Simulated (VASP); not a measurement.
# CrO2 in VASP: a series of runs

CrO2 is run at these levels: r2SCAN; tasks: single point.

All numbers are computed with VASP 6.6.1; they aren't measurements. Logs are shortened: lines on timing, memory, paths and dates and some standing lists are left out, and cuts for length are marked.

## (1) The cell of the first run

The cell holds a slab with vacuum, 3 atoms: a = 2.599 Å, b = 2.599 Å, c = 28.815 Å, α = 90.00°, β = 90.00°, γ = 120.00°.

## (2) Single point, r2SCAN

POSCAR

```
CrO2
1.0
    2.5992331896      0.0000000000      0.0000000000
   -1.2996165948      2.2510019725      0.0000000000
    0.0000000000      0.0000000000     28.8147732808
Cr O
1 2
Direct
    0.3333333333      0.6666666667      0.3123397818
    0.6666666667      0.3333333333      0.3520772018
    0.6666666667      0.3333333333      0.2726023618
```

INCAR.step1

```
PREC     = Accurate       # precision mode
ENCUT    = 520            # plane-wave cutoff, eV
ISMEAR   = -1             # smearing method
SIGMA    = 0.02           # smearing width, eV
LREAL    = F              # projectors in reciprocal space
LASPH    = T              # aspherical terms in the spheres
NELM     = 80             # most SCF steps
LDIPOL   = T            
IDIPOL   = 3            
DIPOL    = 0.5 0.5 0.312
NBANDS   = 19             # bands
GGA      = PE             # functional
ALGO     = Normal         # electronic algorithm
EDIFF    = 1E-4           # SCF threshold, eV
LWAVE    = T              # write WAVECAR
LCHARG   = F              # write CHGCAR
```

INCAR.step2

```
PREC     = Accurate       # precision mode
ENCUT    = 520            # plane-wave cutoff, eV
EDIFF    = 1E-6           # SCF threshold, eV
ISMEAR   = -1             # smearing method
SIGMA    = 0.02           # smearing width, eV
LREAL    = F              # projectors in reciprocal space
LASPH    = T              # aspherical terms in the spheres
NELM     = 80             # most SCF steps
ALGO     = Normal         # electronic algorithm
ISIF     = 2              # what is computed and relaxed
LWAVE    = F              # write WAVECAR
LCHARG   = F              # write CHGCAR
LDIPOL   = T            
IDIPOL   = 3            
DIPOL    = 0.5 0.5 0.312
METAGGA  = R2SCAN         # meta-GGA
LMIXTAU  = T            
NBANDS   = 19             # bands
ISTART   = 1
```

KPOINTS

```
Automatic mesh
0
Gamma
  12 12 1
```

Potentials or basis: VASP PAW PBE potentials, release 64 (Cr_pv, O).

On the command line:

```bash
> cat potpaw_PBE.64/Cr_pv/POTCAR potpaw_PBE.64/O/POTCAR > POTCAR
> cp INCAR.step1 INCAR
> mpirun -np 1 vasp_std > vasp.out
> cp INCAR.step2 INCAR
> mpirun -np 1 vasp_std > vasp.out
```

OUTCAR:

```text
PREC = Accurate
   ENCUT = 520
   EDIFF = 1E-6
   ISMEAR = -1
   LREAL = F
   LASPH = T
   NELM = 80
   ISIF = 2
   METAGGA = R2SCAN
   ISTART = 1

 ion  position               nearest neighbor table
   1  0.333  0.667  0.312-   2 1.89   3 1.89   2 1.89   3 1.89   2 1.89   3 1.89
   2  0.667  0.333  0.352-   1 1.89   1 1.89   1 1.89
   3  0.667  0.333  0.273-   1 1.89   1 1.89   1 1.89

  LATTYP: Found a hexagonal cell.
 ALAT       =     2.5992331896
 C/A-ratio  =    11.0858746326

  Lattice vectors:

 A1 = (   2.5992331896,   0.0000000000,   0.0000000000)
 A2 = (  -1.2996165948,   2.2510019725,   0.0000000000)
 A3 = (   0.0000000000,   0.0000000000,  28.8147732808)

Analysis of symmetry for initial positions (statically):
=====================================================================
 Subroutine PRICEL returns:
 Original cell was already a primitive cell.

 Routine SETGRP: Setting up the symmetry group for a
 hexagonal supercell.

 Subroutine GETGRP returns: Found 12 space group operations
 (whereof  6 operations were pure point group operations)
 out of a pool of 24 trial point group operations.

The static configuration has the point symmetry C_3v.
 The point group associated with its full space group is D_3h.

Analysis of symmetry for dynamics (positions and initial velocities):
=====================================================================
 Subroutine PRICEL returns:
 Original cell was already a primitive cell.

 Routine SETGRP: Setting up the symmetry group for a
 hexagonal supercell.

 Subroutine GETGRP returns: Found 12 space group operations
 (whereof  6 operations were pure point group operations)
 out of a pool of 24 trial point group operations.

The dynamic configuration has the point symmetry C_3v.
 The point group associated with its full space group is D_3h.

 Subroutine INISYM returns: Found 12 space group operations
 (whereof  6 operations are pure point group operations),
 and found     1 'primitive' translations

----------------------------------------------------------------------------------------

                                     Primitive cell

  volume of cell :     168.5918

  direct lattice vectors                    reciprocal lattice vectors
     2.599233190  0.000000000  0.000000000     0.384728852  0.222123306  0.000000000
    -1.299616595  2.251001973  0.000000000     0.000000000  0.444246612  0.000000000
     0.000000000  0.000000000 28.814773281     0.000000000  0.000000000  0.034704420

  length of vectors
     2.599233190  2.599233190 28.814773281     0.444246612  0.444246612  0.034704420

  position of ions in fractional coordinates (direct lattice)
     0.333333333  0.666666667  0.312339782
     0.666666667  0.333333333  0.352077202
     0.666666667  0.333333333  0.272602362

  ion indices of the primitive-cell ions
   primitive index   ion index
                 1           1
                 2           2
                 3           3

----------------------------------------------------------------------------------------

 KPOINTS: Automatic mesh

Automatic generation of k-mesh.
 Grid dimensions read from file:
 generate k-points for:   12   12    1

 Generating k-lattice:

  Cartesian coordinates                     Fractional coordinates (reciprocal lattice)
     0.032060738  0.018510276  0.000000000     0.083333333  0.000000000  0.000000000
     0.000000000  0.037020551  0.000000000     0.000000000  0.083333333  0.000000000
     0.000000000  0.000000000  0.034704420     0.000000000  0.000000000  1.000000000

  Length of vectors
     0.037020551  0.037020551  0.034704420

  Shift w.r.t. Gamma in fractional coordinates (k-lattice)
     0.000000000  0.000000000  0.000000000

 Subroutine IBZKPT returns following result:
 ===========================================

 Found     19 irreducible k-points:

 Following reciprocal coordinates:
            Coordinates               Weight
  0.000000  0.000000  0.000000      1.000000
  0.083333  0.000000  0.000000      6.000000
  0.166667 -0.000000  0.000000      6.000000
  0.250000  0.000000  0.000000      6.000000
  0.333333  0.000000  0.000000      6.000000
  0.416667  0.000000  0.000000      6.000000
[... 11 lines left out ...]
  0.333333  0.250000  0.000000     12.000000
  0.333333  0.333333  0.000000      2.000000
   k-points           NKPTS =     19   k-points in BZ     NKDIM =     19   number of bands    NBANDS=     19
   number of dos      NEDOS =    301   number of ions     NIONS =      3
   total plane-waves  NPLWV =  86400
   dimension x,y,z NGX =    20 NGY =   20 NGZ =  216
   dimension x,y,z NGXF=    40 NGYF=   40 NGZF=  432
   ions per type =               1   2
   NGX,Y,Z   is equivalent  to a cutoff of  12.79, 12.79, 12.46 a.u.
   NGXF,Y,Z  is equivalent  to a cutoff of  25.58, 25.58, 24.92 a.u.
 SYSTEM =  unknown system
   PREC   = accura    normal or accurate (medium, high low for compatibility)
   ISTART =      1    job   : 0-new  1-cont  2-samecut
   ICHARG =      0    charge: 1-file 2-atom 10-const
   ISPIN  =      1    spin polarized calculation?
   LNONCOLLINEAR =      F non collinear calculations
   LSORBIT =      F    spin-orbit coupling
   LASPH  =      T    aspherical Exc in radial PAW
   ENCUT  =  520.0 eV  38.22 Ry    6.18 a.u.   4.83  4.83 53.58*2*pi/ulx,y,z
   NELM   =     80;   NELMIN=  2; NELMDL=  0     # of ELM steps
   EDIFF  = 0.1E-05   stopping-criterion for ELM
   LREAL  =      F    real-space projection
   EDIFFG = 0.1E-04   stopping-criterion for IOM
   NSW    =      0    number of steps for IOM
   IBRION =     -1    ionic relax: 0-MD 1-quasi-New 2-CG
   NFREE  =      0    steps in history (QN), initial steepest desc. (CG)
   ISIF   =      2    stress and relaxation
   ISYM   =      2    0-nonsym 1-usesym 2-fastsym
   POTIM  = 0.5000    time-step for ionic-motion
   TEBEG  =    0.0;   TEEND  =   0.0 temperature during run
   PSTRESS=    0.0 pullay stress
   NELECT =      24.0000    total number of electrons
   NUPDOWN=      -1.0000    fix difference up-down
   EMIN   =  10.00;   EMAX   =-10.00  energy-range for DOS
   EFERMI =   0.00;   METHOD = LEGACY
   ISMEAR =    -1;   SIGMA  =   0.02  broadening in eV -4-tet -1-fermi 0-gaus
   EFERMI_NEDOS =   21; number of points for ismear=-14 and -15
   IALGO  =     38    algorithm
   IMIX   =      4    mixing-type and parameters
     AMIX     =   0.40;   BMIX     =  1.00
     AMIX_MAG =   1.60;   BMIX_MAG =  1.00
  volume/ion in A,a.u.               =      56.20       379.24
  Fermi-wavevector in a.u.,A,eV,Ry     =   0.854804  1.615345  9.941636  0.730690
  Thomas-Fermi vector in A             =   1.971456
   LORBIT       =      0    0 simple, 1 ext, 2 COOP (PROOUT), +10 PAW based schemes
   METAGGA = R2SCAN    functional components
   LHFCALC =     F    Hartree Fock is set to
   AEXX    =    0.0000 exact exchange contribution
   IVDW    =     0    specifies the selected vdW correction
   LEPSILON=     F    determine dielectric tensor
   LRPA    =     F    only Hartree local field effects (RPA)
 non-spin polarized calculation
  energy-cutoff  :      520.00
  volume of cell :      168.59
 maximum number of plane-waves:      4581
 NGX is ok and might be reduce to    20
   NGX =  9   NGY =  9   NGZ =107

 dipolmoment           0.000000      0.000000      0.000000 electrons x Angstroem

 number of electron      24.0000007 magnetization

 dipolmoment           0.000000      0.000000     -0.000001 electrons x Angstroem

 Free energy of the ion-electron system (eV)
  ---------------------------------------------------
  ext. energy  EPLUGINS =         0.00000000
  ---------------------------------------------------
  free energy    TOTEN  =       -32.28146751 eV

  energy without entropy =      -32.28146730  energy(sigma->0) =      -32.28146741

 E-fermi :  -5.1925     XC(G=0):  -2.2907

 val. band max:       -5.3987725597   @ k =   0.0000   0.0000   0.0000
 cond. band min:      -4.9723788752   @ k =   0.3333   0.3333   0.0000
 fundamental gap:      0.4263936845
 Fermi energy:        -5.1924786651

 k-point     1 :       0.0000    0.0000    0.0000
  band No.  band energies     occupation
      1     -51.4045      2.00000
      2     -51.1592      2.00000
      3     -51.1591      2.00000
      4     -27.2178      2.00000
      5     -25.3436      2.00000
      6     -12.7763      2.00000
[... 11 lines left out ...]
     18       1.7943      0.00000
     19       2.2370      0.00000

 k-point     2 :       0.0833    0.0000    0.0000
  band No.  band energies     occupation
      1     -51.3946      2.00000
      2     -51.2055      2.00000
      3     -51.1689      2.00000
      4     -27.1122      2.00000
      5     -25.3220      2.00000
      6     -12.6533      2.00000
[... 11 lines left out ...]
     18       2.1101      0.00000
     19       2.4418      0.00000

 k-point     3 :       0.1667   -0.0000    0.0000
  band No.  band energies     occupation
      1     -51.3673      2.00000
      2     -51.3309      2.00000
      3     -51.1954      2.00000
      4     -26.8206      2.00000
      5     -25.2618      2.00000
      6     -12.3812      2.00000
[... 11 lines left out ...]
     18       2.8586      0.00000
     19       3.0528      0.00000

 k-point     4 :       0.2500    0.0000    0.0000
  band No.  band energies     occupation
      1     -51.4992      2.00000
      2     -51.3298      2.00000
      3     -51.2315      2.00000
      4     -26.4142      2.00000
      5     -25.1759      2.00000
      6     -12.3504      2.00000
[... 297 lines left out ...]
     18       6.8075      0.00000
     19       7.5543      0.00000

 k-point    18 :       0.3333    0.2500    0.0000
  band No.  band energies     occupation
      1     -51.7119      2.00000
      2     -51.4969      2.00000
      3     -51.2407      2.00000
      4     -25.4195      2.00000
      5     -24.9263      2.00000
      6     -12.5928      2.00000
[... 11 lines left out ...]
     18       6.8930      0.00000
     19       9.4492      0.00000

 k-point    19 :       0.3333    0.3333    0.0000
  band No.  band energies     occupation
      1     -51.6664      2.00000
      2     -51.5701      2.00000
      3     -51.2357      2.00000
      4     -25.3637      2.00000
      5     -24.9068      2.00000
      6     -12.7621      2.00000
[... 11 lines left out ...]
     18       6.9342      0.00000
     19      10.9683      0.00000

------------------------ aborting loop because EDIFF is reached ----------------------------------------

 vacuum level on the upper side and lower side of the slab       (xc-potential included)         0.003         0.003

  FORCE on cell =-STRESS in cart. coord.  units (eV):
  Direction    XX          YY          ZZ          XY          YZ          ZX
  --------------------------------------------------------------------------------------
  -------------------------------------------------------------------------------------
  Total        0.4451071      0.4451071      0.3431651      0.0000000      0.0000000      0.0000000
  in kB        4.2299843      4.2299843      3.2611997      0.0000000      0.0000000      0.0000000
  external PRESSURE =       3.9070561 kB  Pullay stress =       0.0000000 kB

 VOLUME and BASIS-vectors are now :
 -----------------------------------------------------------------------------
  energy-cutoff  :      520.00
  volume of cell :      168.59
      direct lattice vectors                 reciprocal lattice vectors
     2.599233190  0.000000000  0.000000000     0.384728852  0.222123306  0.000000000
    -1.299616595  2.251001973  0.000000000     0.000000000  0.444246612  0.000000000
     0.000000000  0.000000000 28.814773281     0.000000000  0.000000000  0.034704420

 POSITION                                       TOTAL-FORCE (eV/Angst)
 -----------------------------------------------------------------------------------
     -0.00000      1.50067      9.00000         0.000000     -0.000000     -0.000000
      1.29962      0.75033     10.14502        -0.000000      0.000000      0.169880
      1.29962      0.75033      7.85498        -0.000000      0.000000     -0.169880
 -----------------------------------------------------------------------------------
    total drift:                               -0.000005      0.000003     -0.000263

  FREE ENERGIE OF THE ION-ELECTRON SYSTEM (eV)
  ---------------------------------------------------
  free  energy   TOTEN  =       -32.2814675147 eV

  energy  without entropy=      -32.2814672991  energy(sigma->0) =      -32.28146741

 vacuum level on the upper side and lower side of the slab         2.167         2.167
```

It took 3.8 min on 1 thread of Intel Xeon 6975P-C (Granite Rapids), shared host; peak memory 0.33 GiB.

Results:

```
Free energy            : -32.2815 eV
Largest force          : 0.170 eV/Å
Band gap on the k mesh : 0.43 eV (least direct gap 1.65 eV)
```

Forces in eV/Å, atoms in the order of the input:
```
Cr   0.000  0.000  0.000
O    0.000  0.000  0.170
O    0.000  0.000 -0.170
```

Caveat: the PAW data sets were made with another functional, which shifts forces and pressure a little. Spin polarisation is off, so any magnetic state and its effect on volume and gap are missing.

## (3) Single point, r2SCAN

POSCAR is that of step 2.

INCAR.step1

```
  PREC = Accurate
  ENCUT = 520
  ISMEAR = 0
  SIGMA = 0.01
  LREAL = F
  LASPH = T
  NELM = 80
  LDIPOL = T
  IDIPOL = 3
  DIPOL = 0.5 0.5 0.312
  NBANDS = 19
  GGA = PE
  ALGO = Normal
  EDIFF = 1E-4
  LWAVE = T
  LCHARG = F
```

INCAR.step2

```
  PREC = Accurate
  ENCUT = 520
  EDIFF = 1E-6
  ISMEAR = 0
  SIGMA = 0.01
  LREAL = F
  LASPH = T
  NELM = 80
  ALGO = Normal
  ISIF = 2
  LWAVE = F
  LCHARG = T
  LDIPOL = T
  IDIPOL = 3
  DIPOL = 0.5 0.5 0.312
  METAGGA = R2SCAN
  LMIXTAU = T
  LELF = T
  LVHAR = T
  LVACPOTAV = T
  NBANDS = 19
  ISTART = 1
```

KPOINTS

```
regular mesh
0
Gamma
  12 12 1
```

Potentials or basis: VASP PAW PBE potentials, release 64 (Cr_pv, O).

On the command line:

```bash
> cat potpaw_PBE.64/Cr_pv/POTCAR potpaw_PBE.64/O/POTCAR > POTCAR
> cp INCAR.step1 INCAR
> mpirun -np 1 vasp_std > vasp.out
> cp INCAR.step2 INCAR
> mpirun -np 1 vasp_std > vasp.out
```

It took 3.5 min on 1 thread of Intel Xeon 6975P-C (Granite Rapids), shared host; peak memory 0.33 GiB.

The run converged. Its results:

```yaml
Free_energy: -32.2815 eV
Largest_force: 0.170 eV/Å
Band_gap_on_the_k_mesh: 0.43 eV (least direct gap 1.65 eV)
Ionisation_potential_of_the_upper_face: 7.56 eV
```

Forces in eV/Å, atoms in the order of the input:
```
Cr   0.000  0.000  0.000
O    0.000  0.000  0.170
O    0.000  0.000 -0.170
```

Levels at points of the mesh, in eV from the valence-band top:
```
           k point  band 10  band 11  band 12  band 13  band 14  band 15
(0.00, 0.00, 0.00)    -3.44    -2.76     0.00     1.88     1.88     1.97
(0.50, 0.00, 0.00)    -3.22    -2.78    -1.12     1.19     1.42     2.08
```

Caveat: the PAW data sets were made with another functional, which shifts forces and pressure a little.
